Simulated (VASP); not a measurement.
# Cr (Pm-3m) in VASP: a series of runs, part 2 of 2

VASP 6.6.1.

**4. Single point, revPBE (volume scaled by 0.92)**

INCAR reads:

```
SYSTEM = Cr
PREC     = Accurate       ! precision mode
ENCUT    = 520            ! plane-wave cutoff, eV
EDIFF    = 1E-6           ! SCF threshold, eV
ISMEAR   = -1             ! smearing method
SIGMA    = 0.1            ! smearing width, eV
LREAL    = .FALSE.        ! projectors in reciprocal space
LASPH    = .TRUE.         ! aspherical terms in the spheres
NELM     = 80             ! most SCF steps
ALGO     = Normal         ! electronic algorithm
ISIF     = 2              ! what is computed and relaxed
LWAVE    = .FALSE.        ! write WAVECAR
LCHARG   = .TRUE.         ! write CHGCAR
GGA      = RE             ! functional
LELF     = .TRUE.         ! ELF
LVHAR    = .TRUE.       
NBANDS   = 12             ! bands
```

KPOINTS reads:

```
Automatic mesh
0
G
  15 15 15
  0 0 0
```

POSCAR reads:

```
Cr
1.0
    2.2878089824      0.0000000000      0.0000000000
    0.0000000000      2.2878089824      0.0000000000
    0.0000000000      0.0000000000      2.2878089824
Cr
1
Direct
    0.0000000000      0.0000000000      0.0000000000
```

Potentials or basis: VASP PAW PBE potentials, release 64 (Cr_pv).

The run is started by

```bash
$ cat potpaw_PBE.64/Cr_pv/POTCAR > POTCAR
$ mpirun -np 1 vasp_std > vasp.out
```

OUTCAR:

```text
SYSTEM = Cr
   PREC = Accurate
   ENCUT = 520
   EDIFF = 1E-6
   ISMEAR = -1
   LREAL = .FALSE.
   LASPH = .TRUE.
   NELM = 80
   ISIF = 2
   GGA = RE

 ion  position               nearest neighbor table
   1  0.000  0.000  0.000-

  LATTYP: Found a simple cubic cell.
 ALAT       =     2.2878089824

  Lattice vectors:

 A1 = (   2.2878089824,   0.0000000000,   0.0000000000)
 A2 = (   0.0000000000,   2.2878089824,   0.0000000000)
 A3 = (   0.0000000000,   0.0000000000,   2.2878089824)

Analysis of symmetry for initial positions (statically):
=====================================================================
 Subroutine PRICEL returns:
 Original cell was already a primitive cell.

 Routine SETGRP: Setting up the symmetry group for a
 simple cubic supercell.

 Subroutine GETGRP returns: Found 48 space group operations
 (whereof 48 operations were pure point group operations)
 out of a pool of 48 trial point group operations.

The static configuration has the point symmetry O_h .

Analysis of symmetry for dynamics (positions and initial velocities):
=====================================================================
[... 160 lines left out ...]
 fundamental gap:      0.0069701237
 Fermi energy:        10.6379701298

 k-point     1 :       0.0000    0.0000    0.0000
  band No.  band energies     occupation
      1     -31.8367      2.00000
      2     -31.8367      2.00000
      3     -31.8367      2.00000
      4       3.0443      2.00000
      5       7.1845      2.00000
      6       7.1845      2.00000
      7      13.3489      0.00000
      8      13.3489      0.00000
      9      13.3489      0.00000
     10      18.2723      0.00000
     11      31.1155      0.00000
     12      31.1155      0.00000
[... 331 lines left out ...]
 k-point    24 :       0.3333    0.2000    0.0000
  band No.  band energies     occupation
      1     -32.7248      2.00000
      2     -32.1756      2.00000
      3     -31.7159      2.00000
      4       6.6556      2.00000
      5       8.2531      2.00000
      6       9.6203      1.99992
      7      11.8094      0.00002
      8      11.9853      0.00000
      9      12.7718      0.00000
     10      18.2702      0.00000
     11      21.4831      0.00000
     12      28.1396      0.00000

 [... further k-points ...]
[... 5 lines left out ...]
  --------------------------------------------------------------------------------------
  -------------------------------------------------------------------------------------
  Total        1.3818677      1.3818677      1.3818677     -0.0000000      0.0000000     -0.0000000
  in kB      184.8918471    184.8918471    184.8918471     -0.0000000      0.0000000     -0.0000000
  external PRESSURE =     184.8918471 kB  Pullay stress =       0.0000000 kB

 VOLUME and BASIS-vectors are now :
 -----------------------------------------------------------------------------
  energy-cutoff  :      520.00
  volume of cell :       11.97
      direct lattice vectors                 reciprocal lattice vectors
     2.287808982  0.000000000  0.000000000     0.437099429  0.000000000  0.000000000
     0.000000000  2.287808982  0.000000000     0.000000000  0.437099429  0.000000000
     0.000000000  0.000000000  2.287808982     0.000000000  0.000000000  0.437099429

 POSITION                                       TOTAL-FORCE (eV/Angst)
 -----------------------------------------------------------------------------------
      0.00000      0.00000      0.00000         0.000000      0.000000      0.000000
 -----------------------------------------------------------------------------------
    total drift:                               -0.000000      0.000000      0.000000

  FREE ENERGIE OF THE ION-ELECTRON SYSTEM (eV)
  ---------------------------------------------------
  free  energy   TOTEN  =        -8.0504420063 eV

  energy  without entropy=       -8.0017842326  energy(sigma->0) =       -8.02611312
```

stdout:

```text
POSCAR found type information on POSCAR Cr
 POSCAR found :  1 types and       1 ions
 scaLAPACK will be used
 -----------------------------------------------------------------------------
|                                                                             |
|                                                                             |
|     You enforced a specific xc type in the INCAR file but a different       |
|     I HOPE YOU KNOW WHAT YOU ARE DOING!                                     |
|                                                                             |
 -----------------------------------------------------------------------------

 LDA part: xc-table for (Slater+PW92), standard interpolation
 POSCAR, INCAR and KPOINTS ok, starting setup
 FFT: planning ... GRIDC
 FFT: planning ... GRID_SOFT
 FFT: planning ... GRID
 WAVECAR not read
 entering main loop
```

It took 10 s on 1 thread of Intel Xeon Platinum 8259CL at 2.50GHz (Skylake/Cascade Lake), shared host; peak memory 0.13 GiB.

Results:

* Free energy: -8.0504 eV
* Pressure: 18.5 GPa
* Band gap on the k mesh: zero (band 6 reaches 11.75 eV, above the bottom of band 7 at 9.87 eV)

Levels at points of the mesh, in eV from the Fermi level:
```
           k point  band 3  band 4  band 5  band 6  band 7  band 8  band 9  band 10
(0.00, 0.00, 0.00)  -42.47   -7.59   -3.45   -3.45    2.71    2.71    2.71     7.63
```

Caveat: the PAW data sets were made with another functional, which shifts forces and pressure a little; the run has no spin polarisation. Spin polarisation is off, so any magnetic state and its effect on volume and gap are missing.

**5. Single point, revPBE (volume scaled by 0.96)**

INCAR reads:

```
PREC = Accurate ; ENCUT = 520
EDIFF = 1E-6 ; ISMEAR = -1
SIGMA = 0.1 ; LREAL = False
LASPH = True ; NELM = 60
ALGO = Normal ; ISIF = 2
LWAVE = False ; LCHARG = False
GGA = RE ; NBANDS = 12
```

KPOINTS reads:

```
regular mesh
0
Gamma
  15 15 15
```

POSCAR reads:

```
Cr
1.0
    2.3204963841      0.0000000000      0.0000000000
    0.0000000000      2.3204963841      0.0000000000
    0.0000000000      0.0000000000      2.3204963841
Cr
1
Direct
    0.0000000000      0.0000000000      0.0000000000
```

Potentials or basis: VASP PAW PBE potentials, release 64 (Cr_pv).

The run is started by

```bash
$ cat potpaw_PBE.64/Cr_pv/POTCAR > POTCAR
$ mpirun -np 1 vasp_std > vasp.out
```

OUTCAR:

```text
PREC = Accurate
   ENCUT = 520
   EDIFF = 1E-6
   ISMEAR = -1
   LREAL = False
   LASPH = True
   NELM = 60
   ISIF = 2
   GGA = RE

 ion  position               nearest neighbor table
   1  0.000  0.000  0.000-

  LATTYP: Found a simple cubic cell.
 ALAT       =     2.3204963841

  Lattice vectors:

 A1 = (   2.3204963841,   0.0000000000,   0.0000000000)
 A2 = (   0.0000000000,   2.3204963841,   0.0000000000)
 A3 = (   0.0000000000,   0.0000000000,   2.3204963841)

Analysis of symmetry for initial positions (statically):
=====================================================================
 Subroutine PRICEL returns:
 Original cell was already a primitive cell.

 Routine SETGRP: Setting up the symmetry group for a
 simple cubic supercell.

 Subroutine GETGRP returns: Found 48 space group operations
 (whereof 48 operations were pure point group operations)
 out of a pool of 48 trial point group operations.

The static configuration has the point symmetry O_h .

Analysis of symmetry for dynamics (positions and initial velocities):
[... 158 lines left out ...]

 val. band max:       10.0461830438   @ k =   0.3333   0.2667   0.2000
 cond. band min:      10.0589373276   @ k =   0.3333   0.3333   0.2000
 fundamental gap:      0.0127542838
 Fermi energy:        10.0545376789

 k-point     1 :       0.0000    0.0000    0.0000
  band No.  band energies     occupation
      1     -32.4759      2.00000
      2     -32.4759      2.00000
      3     -32.4759      2.00000
      4       2.6186      2.00000
      5       6.7900      2.00000
      6       6.7900      2.00000
      7      12.6197      0.00000
      8      12.6197      0.00000
      9      12.6197      0.00000
     10      17.6555      0.00000
     11      29.9850      0.00000
     12      29.9850      0.00000
[... 331 lines left out ...]
 k-point    24 :       0.3333    0.2000    0.0000
  band No.  band energies     occupation
      1     -33.2602      2.00000
      2     -32.7754      2.00000
      3     -32.3698      2.00000
      4       6.1755      2.00000
      5       7.7939      2.00000
      6       9.0709      1.99989
      7      11.1759      0.00003
      8      11.3134      0.00001
      9      12.0787      0.00000
     10      17.6529      0.00000
     11      20.4829      0.00000
     12      27.0402      0.00000

 [... further k-points ...]
[... 5 lines left out ...]
  --------------------------------------------------------------------------------------
  -------------------------------------------------------------------------------------
  Total        0.6690742      0.6690742      0.6690742     -0.0000000     -0.0000000     -0.0000000
  in kB       85.7910938     85.7910938     85.7910938     -0.0000000     -0.0000000     -0.0000000
  external PRESSURE =      85.7910938 kB  Pullay stress =       0.0000000 kB

 VOLUME and BASIS-vectors are now :
 -----------------------------------------------------------------------------
  energy-cutoff  :      520.00
  volume of cell :       12.50
      direct lattice vectors                 reciprocal lattice vectors
     2.320496384  0.000000000  0.000000000     0.430942279  0.000000000  0.000000000
     0.000000000  2.320496384  0.000000000     0.000000000  0.430942279  0.000000000
     0.000000000  0.000000000  2.320496384     0.000000000  0.000000000  0.430942279

 POSITION                                       TOTAL-FORCE (eV/Angst)
 -----------------------------------------------------------------------------------
      0.00000      0.00000      0.00000         0.000000      0.000000      0.000000
 -----------------------------------------------------------------------------------
    total drift:                                0.000000      0.000000      0.000000

  FREE ENERGIE OF THE ION-ELECTRON SYSTEM (eV)
  ---------------------------------------------------
  free  energy   TOTEN  =        -8.0941627690 eV

  energy  without entropy=       -8.0441270954  energy(sigma->0) =       -8.06914493
```

It took 11 s on 1 thread of Intel Xeon Platinum 8259CL at 2.50GHz (Skylake/Cascade Lake), shared host; peak memory 0.13 GiB.

Results:

| Item | Value |
| --- | --- |
| Free energy | -8.0942 eV |
| Pressure | 8.6 GPa |
| Band gap on the k mesh | zero (band 6 reaches 11.12 eV, above the bottom of band 7 at 9.34 eV) |

Caveat: the PAW data sets were made with another functional, which shifts forces and pressure a little; the run has no spin polarisation.

**6. Overview**

```csv
cell,k mesh,gap on the mesh (eV),pressure (GPa)
"a = 2.352 Å, 1 atom",13 × 13 × 13,none,-0.2
"a = 2.254 Å, 1 atom",15 × 15 × 15,none,30.7
"a = 2.288 Å, 1 atom",15 × 15 × 15,none,18.5
"a = 2.320 Å, 1 atom",15 × 15 × 15,none,8.6
```

Alike in all rows: task single point; level revPBE; potentials or basis VASP PAW PBE potentials, release 64 (Cr_pv); no spin polarisation; cutoff (eV) 520; smearing fermi-dirac 0.1 eV.

Caveats: the PAW data sets were made with another functional, which shifts forces and pressure a little; the run has no spin polarisation.

Absolute energies hang on the potentials; compare differences alone.
